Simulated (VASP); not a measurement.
# Co3Si8Ni (P4/mmm) in VASP: relaxation of cell and atoms with PBE

Aim: the relaxation of cell and atoms of Co3Si8Ni with PBE.

Program: VASP 6.6.1. These are calculated values, not measurements. Logs are shortened: lines on timing, memory, paths and dates and some standing lists are left out, and cuts for length are marked.

**1. The cell of the first run**

Symmetry: P4/mmm, No. 123, tetragonal system. The conventional cell has a = 3.810 Å, b = 3.810 Å, c = 10.666 Å, α = 90.00°, β = 90.00°, γ = 90.00°. Co (site symmetry 4/mmm) has 8 Si at 2.32 Å within 3.1 Å. Co (site symmetry 4mm) has 8 Si at 2.30 to 2.34 Å within 3.0 Å. Si (site symmetry 2mm) has 4 Co at 2.32 to 2.34 Å and 6 Si at 2.65 to 2.69 Å within 3.1 Å. Si (site symmetry 2mm) has 2 Co at 2.30 Å and 2 Ni at 2.34 Å and 6 Si at 2.65 to 2.72 Å within 3.0 Å. Within 3.1 Å of Ni (site symmetry 4/mmm) lie 8 Si at 2.34 Å.

**2. Relaxation of cell and atoms, PBE**

INCAR reads:

```
SYSTEM = Co3Si8Ni
PREC = Accurate
ENCUT = 600
EDIFF = 1E-7
ISMEAR = 0
SIGMA = 0.1
LREAL = .False.
LASPH = .True.
NELM = 80
ALGO = Fast
ISIF = 3
LWAVE = .False.
LCHARG = .False.
GGA = PE
IBRION = 2
NSW = 100
EDIFFG = -0.01
```

KPOINTS reads:

```
regular mesh
0
Gamma
  10 10 4
  0 0 0
```

POSCAR reads:

```
Co3Si8Ni
1.0
    3.8102430169      0.0000000000      0.0000000000
    0.0000000000      3.8102430169      0.0000000000
    0.0000000000      0.0000000000     10.6655319574
Co Si Ni
3 8 1
Direct
    0.0000000000      0.0000000000      0.0000000000
    0.5000000000      0.5000000000      0.2517197238
    0.5000000000      0.5000000000      0.7482802762
    0.5000000000      0.0000000000      0.1241067904
    0.0000000000      0.5000000000      0.3725306434
    0.5000000000      0.0000000000      0.6274693566
    0.0000000000      0.5000000000      0.8758932096
    0.5000000000      0.0000000000      0.3725306434
    0.0000000000      0.5000000000      0.6274693566
    0.5000000000      0.0000000000      0.8758932096
    0.0000000000      0.5000000000      0.1241067904
    0.0000000000      0.0000000000      0.5000000000
```

Potentials or basis: VASP PAW PBE potentials, release 64 (Co, Si, Ni).

Launch:

```sh
cat potpaw_PBE.64/Co/POTCAR potpaw_PBE.64/Si/POTCAR potpaw_PBE.64/Ni/POTCAR > POTCAR
mpirun -np 1 vasp_std > vasp.out
```

OUTCAR:

```text
SYSTEM = Co3Si8Ni
   PREC = Accurate
   ENCUT = 600
   EDIFF = 1E-7
   ISMEAR = 0
   LREAL = .False.
   LASPH = .True.
   NELM = 80
   ISIF = 3
   GGA = PE
   IBRION = 2
   NSW = 100
   EDIFFG = -0.01

 ion  position               nearest neighbor table
   1  0.000  0.000  0.000-   4 2.32   7 2.32  10 2.32  11 2.32   7 2.32  11 2.32   4 2.32  10 2.32

   2  0.500  0.500  0.252-   5 2.30   8 2.30   8 2.30   5 2.30   4 2.34   4 2.34  11 2.34  11 2.34

   3  0.500  0.500  0.748-   6 2.30   9 2.30   6 2.30   9 2.30   7 2.34  10 2.34   7 2.34  10 2.34

   4  0.500  0.000  0.124-   1 2.32   1 2.32   2 2.34   2 2.34  10 2.65   8 2.65  11 2.69  11 2.69
                            11 2.69  11 2.69
   5  0.000  0.500  0.373-   2 2.30   2 2.30  12 2.34  12 2.34  11 2.65   8 2.69   8 2.69   8 2.69
                             8 2.69   9 2.72
   6  0.500  0.000  0.627-   3 2.30   3 2.30  12 2.34  12 2.34  10 2.65   9 2.69   9 2.69   9 2.69
                             9 2.69   8 2.72
   7  0.000  0.500  0.876-   1 2.32   1 2.32   3 2.34   3 2.34  11 2.65   9 2.65  10 2.69  10 2.69
                            10 2.69  10 2.69
   8  0.500  0.000  0.373-   2 2.30   2 2.30  12 2.34  12 2.34   4 2.65   5 2.69   5 2.69   5 2.69
                             5 2.69   6 2.72
   9  0.000  0.500  0.627-   3 2.30   3 2.30  12 2.34  12 2.34   7 2.65   6 2.69   6 2.69   6 2.69
                             6 2.69   5 2.72
  10  0.500  0.000  0.876-   1 2.32   1 2.32   3 2.34   3 2.34   4 2.65   6 2.65   7 2.69   7 2.69
                             7 2.69   7 2.69
  11  0.000  0.500  0.124-   1 2.32   1 2.32   2 2.34   2 2.34   7 2.65   5 2.65   4 2.69   4 2.69
                             4 2.69   4 2.69
  12  0.000  0.000  0.500-   5 2.34   6 2.34   8 2.34   9 2.34   5 2.34   9 2.34   6 2.34   8 2.34

  LATTYP: Found a simple tetragonal cell.
 ALAT       =     3.8102430169
 C/A-ratio  =     2.7991736774

  Lattice vectors:

 A1 = (   3.8102430169,   0.0000000000,   0.0000000000)
 A2 = (   0.0000000000,   3.8102430169,   0.0000000000)
 A3 = (   0.0000000000,   0.0000000000,  10.6655319574)

Analysis of symmetry for initial positions (statically):
=====================================================================
 Subroutine PRICEL returns:
 Original cell was already a primitive cell.

 Routine SETGRP: Setting up the symmetry group for a
 simple tetragonal supercell.

 Subroutine GETGRP returns: Found 16 space group operations
 (whereof 16 operations were pure point group operations)
 out of a pool of 16 trial point group operations.

The static configuration has the point symmetry D_4h.

Analysis of symmetry for dynamics (positions and initial velocities):
=====================================================================
 Subroutine PRICEL returns:
 Original cell was already a primitive cell.

 Routine SETGRP: Setting up the symmetry group for a
 simple tetragonal supercell.

 Subroutine GETGRP returns: Found 16 space group operations
 (whereof 16 operations were pure point group operations)
 out of a pool of 16 trial point group operations.

The dynamic configuration has the point symmetry D_4h.

 Subroutine INISYM returns: Found 16 space group operations
 (whereof 16 operations are pure point group operations),
 and found     1 'primitive' translations

----------------------------------------------------------------------------------------

                                     Primitive cell

  volume of cell :     154.8417

  direct lattice vectors                    reciprocal lattice vectors
     3.810243017  0.000000000  0.000000000     0.262450451  0.000000000  0.000000000
     0.000000000  3.810243017  0.000000000     0.000000000  0.262450451  0.000000000
     0.000000000  0.000000000 10.665531957     0.000000000  0.000000000  0.093759974

  length of vectors
     3.810243017  3.810243017 10.665531957     0.262450451  0.262450451  0.093759974

  position of ions in fractional coordinates (direct lattice)
     0.000000000  0.000000000  0.000000000
     0.500000000  0.500000000  0.251719724
     0.500000000  0.500000000  0.748280276
     0.500000000  0.000000000  0.124106790
     0.000000000  0.500000000  0.372530643
     0.500000000  0.000000000  0.627469357
     0.000000000  0.500000000  0.875893210
     0.500000000  0.000000000  0.372530643
     0.000000000  0.500000000  0.627469357
     0.500000000  0.000000000  0.875893210
     0.000000000  0.500000000  0.124106790
     0.000000000  0.000000000  0.500000000

  ion indices of the primitive-cell ions
   primitive index   ion index
                 1           1
                 2           2
                 3           3
                 4           4
                 5           5
                 6           6
                 7           7
                 8           8
                 9           9
                10          10
                11          11
                12          12

----------------------------------------------------------------------------------------

 KPOINTS: regular mesh

Automatic generation of k-mesh.
 Grid dimensions read from file:
 generate k-points for:   10   10    4

 Generating k-lattice:

  Cartesian coordinates                     Fractional coordinates (reciprocal lattice)
     0.026245045  0.000000000  0.000000000     0.100000000  0.000000000  0.000000000
     0.000000000  0.026245045  0.000000000     0.000000000  0.100000000  0.000000000
     0.000000000  0.000000000  0.023439994     0.000000000  0.000000000  0.250000000

  Length of vectors
     0.026245045  0.026245045  0.023439994

  Shift w.r.t. Gamma in fractional coordinates (k-lattice)
     0.000000000  0.000000000  0.000000000

 Subroutine IBZKPT returns following result:
 ===========================================

 Found     63 irreducible k-points:

 Following reciprocal coordinates:
            Coordinates               Weight
  0.000000  0.000000  0.000000      1.000000
  0.100000  0.000000  0.000000      4.000000
  0.200000  0.000000  0.000000      4.000000
  0.300000  0.000000  0.000000      4.000000
  0.400000  0.000000  0.000000      4.000000
  0.500000  0.000000  0.000000      2.000000
[... 16 lines left out ...]
  0.100000  0.000000  0.250000      8.000000
  0.200000  0.000000  0.250000      8.000000
 [... further k-points ...]
   k-points           NKPTS =     63   k-points in BZ     NKDIM =     63   number of bands    NBANDS=     41
   number of dos      NEDOS =    301   number of ions     NIONS =     12
   total plane-waves  NPLWV =  81000
   dimension x,y,z NGX =    30 NGY =   30 NGZ =   90
   dimension x,y,z NGXF=    60 NGYF=   60 NGZF=  180
   ions per type =               3   8   1
   NGX,Y,Z   is equivalent  to a cutoff of  13.09, 13.09, 14.03 a.u.
   NGXF,Y,Z  is equivalent  to a cutoff of  26.18, 26.18, 28.06 a.u.
 SYSTEM =  Co3Si8Ni
   PREC   = accura    normal or accurate (medium, high low for compatibility)
   ISTART =      0    job   : 0-new  1-cont  2-samecut
   ICHARG =      2    charge: 1-file 2-atom 10-const
   ISPIN  =      1    spin polarized calculation?
   LNONCOLLINEAR =      F non collinear calculations
   LSORBIT =      F    spin-orbit coupling
   LASPH  =      T    aspherical Exc in radial PAW
   ENCUT  =  600.0 eV  44.10 Ry    6.64 a.u.   7.61  7.61 21.30*2*pi/ulx,y,z
   NELM   =     80;   NELMIN=  2; NELMDL= -5     # of ELM steps
   EDIFF  = 0.1E-06   stopping-criterion for ELM
   LREAL  =      F    real-space projection
   EDIFFG = -.1E-01   stopping-criterion for IOM
   NSW    =    100    number of steps for IOM
   IBRION =      2    ionic relax: 0-MD 1-quasi-New 2-CG
   NFREE  =      1    steps in history (QN), initial steepest desc. (CG)
   ISIF   =      3    stress and relaxation
   ISYM   =      2    0-nonsym 1-usesym 2-fastsym
   POTIM  = 0.5000    time-step for ionic-motion
   TEBEG  =    0.0;   TEEND  =   0.0 temperature during run
   PSTRESS=    0.0 pullay stress
   NELECT =      69.0000    total number of electrons
   NUPDOWN=      -1.0000    fix difference up-down
   EMIN   =  10.00;   EMAX   =-10.00  energy-range for DOS
   EFERMI =   0.00;   METHOD = LEGACY
   ISMEAR =     0;   SIGMA  =   0.10  broadening in eV -4-tet -1-fermi 0-gaus
   EFERMI_NEDOS =   21; number of points for ismear=-14 and -15
   IALGO  =     68    algorithm
   IMIX   =      4    mixing-type and parameters
     AMIX     =   0.40;   BMIX     =  1.00
     AMIX_MAG =   1.60;   BMIX_MAG =  1.00
  volume/ion in A,a.u.               =      12.90        87.08
  Fermi-wavevector in a.u.,A,eV,Ry     =   1.250437  2.362984 21.273979  1.563593
  Thomas-Fermi vector in A             =   2.384431
   LORBIT       =      0    0 simple, 1 ext, 2 COOP (PROOUT), +10 PAW based schemes
   GGA     = PE    functional components
   LHFCALC =     F    Hartree Fock is set to
   AEXX    =    0.0000 exact exchange contribution
   IVDW    =     0    specifies the selected vdW correction
   LEPSILON=     F    determine dielectric tensor
   LRPA    =     F    only Hartree local field effects (RPA)
 conjugate gradient relaxation of ions
 non-spin polarized calculation
 RMM-DIIS sequential band-by-band and
 Gauss-broadening in eV      SIGMA  =   0.10
  energy-cutoff  :      600.00
  volume of cell :      154.84
 maximum number of plane-waves:      5202
   NGX = 15   NGY = 15   NGZ = 43

--------------------------------------- Ionic step        1  -------------------------------------------

 number of electron      69.0000012 magnetization

 Free energy of the ion-electron system (eV)
  ---------------------------------------------------
  ext. energy  EPLUGINS =         0.00000000
  ---------------------------------------------------
  free energy    TOTEN  =       -75.50648803 eV

  energy without entropy =      -75.48944376  energy(sigma->0) =      -75.49796590

------------------------ aborting loop because EDIFF is reached ----------------------------------------

  FORCE on cell =-STRESS in cart. coord.  units (eV):
  Direction    XX          YY          ZZ          XY          YZ          ZX
  --------------------------------------------------------------------------------------
  -------------------------------------------------------------------------------------
  Total       -0.3791799     -0.3791799      0.6502898      0.0000000     -0.0000000      0.0000000
  in kB       -3.9234491     -3.9234491      6.7286766      0.0000000     -0.0000000      0.0000000
  external PRESSURE =      -0.3727405 kB  Pullay stress =       0.0000000 kB
[... 261 lines left out ...]
  energy  without entropy=      -75.4947346688  energy(sigma->0) =      -75.50315725

--------------------------------------- Ionic step        7  -------------------------------------------

 number of electron      69.0000007 magnetization

 Free energy of the ion-electron system (eV)
  ---------------------------------------------------
  ext. energy  EPLUGINS =         0.00000000
  ---------------------------------------------------
  free energy    TOTEN  =       -75.51171560 eV

  energy without entropy =      -75.49490912  energy(sigma->0) =      -75.50331236

 E-fermi :  10.1128     XC(G=0): -11.7059

 val. band max:       10.1101586928   @ k =   0.4000   0.1000   0.5000
 cond. band min:      10.1174884922   @ k =   0.3000   0.1000   0.0000
 fundamental gap:      0.0073297994
 Fermi energy:        10.1128175296

 k-point     1 :       0.0000    0.0000    0.0000
  band No.  band energies     occupation
      1      -3.1339      2.00000
      2      -1.9162      2.00000
      3      -1.8699      2.00000
      4       0.8992      2.00000
      5       2.7722      2.00000
      6       3.5328      2.00000
[... 1045 lines left out ...]
     40      12.1576      0.00000
     41      13.7445      0.00000

 [... further k-points ...]
[... 5 lines left out ...]
  --------------------------------------------------------------------------------------
  -------------------------------------------------------------------------------------
  Total        0.0770186      0.0770186      0.0305983      0.0000000      0.0000000      0.0000000
  in kB        0.7974167      0.7974167      0.3168017      0.0000000      0.0000000      0.0000000
  external PRESSURE =       0.6372117 kB  Pullay stress =       0.0000000 kB
[... 27 lines left out ...]
  FREE ENERGIE OF THE ION-ELECTRON SYSTEM (eV)
  ---------------------------------------------------
  free  energy   TOTEN  =       -75.5117156042 eV

  energy  without entropy=      -75.4949091191  energy(sigma->0) =      -75.50331236

 reached required accuracy - stopping structural energy minimisation
```

Run time: 49 min. Hardware: 1 thread of Oxide Virtual Turin-like, shared host; peak memory 0.55 GiB.

Results:

```
Free energy                           : -75.5117 eV
Relaxed volume                        : 12.90 Å³/atom
Relaxed cell                          : a = 3.793 Å, b = 3.793 Å, c = 10.757 Å, α = 90.00°, β = 90.00°, γ = 90.00°
Space group after relaxing (to 0.1 Å) : P4/mmm (No. 123)
Energy gained by relaxing             : 0.4 meV/atom
Ionic steps                           : 7
Pressure after relaxing               : 0.1 GPa
Largest force after relaxing          : 0.008 eV/Å
Band gap on the k mesh                : zero (an odd number of electrons rules out a gap without spin polarisation)
```

Forces in eV/Å, atoms in the order of the input:
```
Co   0.000  0.000  0.000
Co   0.000  0.000 -0.007
Co   0.000  0.000  0.007
Si   0.000  0.000  0.005
Si   0.000  0.000 -0.008
Si   0.000  0.000  0.008
Si   0.000  0.000 -0.005
Si   0.000  0.000 -0.008
Si   0.000  0.000  0.008
Si   0.000  0.000 -0.005
Si   0.000  0.000  0.005
Ni   0.000  0.000  0.000
```

The path:
| step | energy change (eV) | largest force (eV/Å) | pressure (GPa) | volume (Å³) |
| --- | --- | --- | --- | --- |
| 1 | 0.0000 | 0.0556 | -0.04 | 154.84 |
| 2 | -0.0031 | 0.0233 | 0.06 | 154.77 |
| 3 | -0.0046 | 0.0383 | 0.13 | 154.68 |
| 4 | -0.0047 | 0.0439 | 0.15 | 154.67 |
| 5 | -0.0051 | 0.0161 | -0.20 | 155.01 |
| 6 | -0.0051 | 0.0218 | -0.14 | 154.94 |
| 7 | -0.0052 | 0.0083 | 0.06 | 154.75 |

Final structure:
```
Co Si Ni
1.0
     3.79287    0.00000    0.00000
     0.00000    3.79287    0.00000
     0.00000    0.00000   10.75686
Co Si Ni
3 8 1
Direct
  0.00000 0.00000 0.00000
  0.50000 0.50000 0.25133
  0.50000 0.50000 0.74867
  0.50000 0.00000 0.12423
  0.00000 0.50000 0.37201
  0.50000 0.00000 0.62799
  0.00000 0.50000 0.87577
  0.50000 0.00000 0.37201
  0.00000 0.50000 0.62799
  0.50000 0.00000 0.87577
  0.00000 0.50000 0.12423
  0.00000 0.00000 0.50000
```

Caveat: the run has no spin polarisation. Spin polarisation is off, so any magnetic state and its effect on volume and gap are missing.
